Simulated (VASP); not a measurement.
Set up this calculation in VASP 6.6.1, as the native input.

```
Task                   : single point
Functional             : PBE
Dispersion             : D3(BJ)
Potentials or basis    : VASP PAW PBE potentials, release 64 (C, S)
Cutoff                 : 600 eV
k mesh                 : 6 × 6 × 6
Occupations            : gaussian, width 0.1 eV
Spin                   : collinear spin
Starting moments       : [1.0, 0.0, 0.0] μB
Dipole correction      : no
Further INCAR settings : ALGO = Normal; EDIFF = 1e-06; NBANDS = 19
```

The structure of CS2 lies in POSCAR:

```
CS2
1.0
    0.0000000000      2.7673951744      2.7673951744
    2.7673951744      0.0000000000      2.7673951744
    2.7673951744      2.7673951744      0.0000000000
C S
1 2
Direct
    0.2500000000      0.2500000000      0.2500000000
    0.0000000000      0.0000000000      0.0000000000
    0.7500000000      0.7500000000      0.7500000000
```

The cell was generated, and may not be a known phase.

One way to write it, as run:

INCAR

```
ALGO     = Normal         # electronic algorithm
EDIFF    = 1E-6           # SCF threshold, eV
ENCUT    = 600            # plane-wave cutoff, eV
GGA      = PE             # functional
GGA_COMPAT= False        
ISIF     = 2              # what is computed and relaxed
ISMEAR   = 0              # smearing method
ISPIN    = 2              # spin polarisation
IVDW     = 12             # dispersion correction
LASPH    = True           # aspherical terms in the spheres
LCHARG   = True           # write CHGCAR
LELF     = True           # ELF
LORBIT   = 11             # projections on sites
LREAL    = False          # projectors in reciprocal space
LVHAR    = True         
LWAVE    = False          # write WAVECAR
MAGMOM   = 1 0 0          # initial moments
NBANDS   = 19             # bands
NELM     = 200            # most SCF steps
PREC     = Accurate       # precision mode
SIGMA    = 0.1            # smearing width, eV
```

KPOINTS

```
k-points
0
Gamma
  6 6 6
```

Potentials or basis: VASP PAW PBE potentials, release 64 (C, S).

Run with:

```bash
$ cat potpaw_PBE.64/C/POTCAR potpaw_PBE.64/S/POTCAR > POTCAR
$ mpirun -np 1 vasp_std > vasp.out
```

Results of the run:

| Quantity | Value |
| --- | --- |
| Pressure | 0.2 GPa |
| Band gap on the k mesh | zero (filled and empty bands overlap) |
| Net moment | 0.00 μB per cell |
| Valence electrons inside the program's atomic spheres | C 2.06; S 3.40, 3.56 |
| Dispersion energy per atom | -0.303 eV |

It took 25 s on 1 thread of Intel Xeon 8481C (shared host), peak memory 0.21 GiB.
